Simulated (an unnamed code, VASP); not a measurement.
## One calculation of SbS3, two programs

```xyz
4
Lattice="4.6509 0.0000 0.0000 0.0000 4.6509 0.0000 0.0000 0.0000 4.6509" Properties=species:S:1:pos:R:3 pbc="T T T"
Sb    0.0000    0.0000    0.0000
S     0.0000    2.3254    2.3254
S     2.3254    0.0000    2.3254
S     2.3254    2.3254    0.0000
```

Change from the starting cell: species swapped into the Ce3Sn type (Pm-3m, No. 221).

Alike in both runs: task relaxation of cell and atoms; functional PBE; k mesh 4 × 4 × 4; occupations gaussian, width 0.1 eV; no spin polarisation.

|  | VASP | unnamed code |
| --- | --- | --- |
| version | VASP 6.6.1 | unnamed code |
| potentials or method | VASP PAW PBE potentials, release 64 (Sb, S), cutoff 600 eV | scalar-relativistic, plane waves, PAW |
| valence electrons in the cell | 23 | 33 |

```csv
,VASP,unnamed code,unnamed code less VASP
"gap on the k mesh at the Fermi level, each at its own relaxed structure (eV)",none,none,-
relaxed volume (Å³/atom),19.03,19.09,+0.055
relaxed cell length with the largest relative difference (Å),4.238,4.242,+0.0041
```

A gap of «none» marks a metal or a gap that the smearing closes. VASP's potentials hold 23 valence electrons a cell and the unnamed code's 33, so a difference there can come from the potentials and not from the codes.

Neither program's run includes spin-orbit coupling. Noted on VASP's run: the volume moved by over 15 %.

How long it took:

- unnamed code: 16 s of wall time on 1 thread of an Intel Xeon at 2.5 GHz (Skylake/Cascade Lake), started by `dft run input.yaml --threads 1 --pin off --max-ram 2560MiB --backend cpu --events-out ev --progress --plain --runs-dir out`.

Each time is that of a single run on a shared host, so it is rough. The unnamed code's time covers its whole relaxation, of 6 steps. The unnamed code was a development build. These times show the scale of the cost.
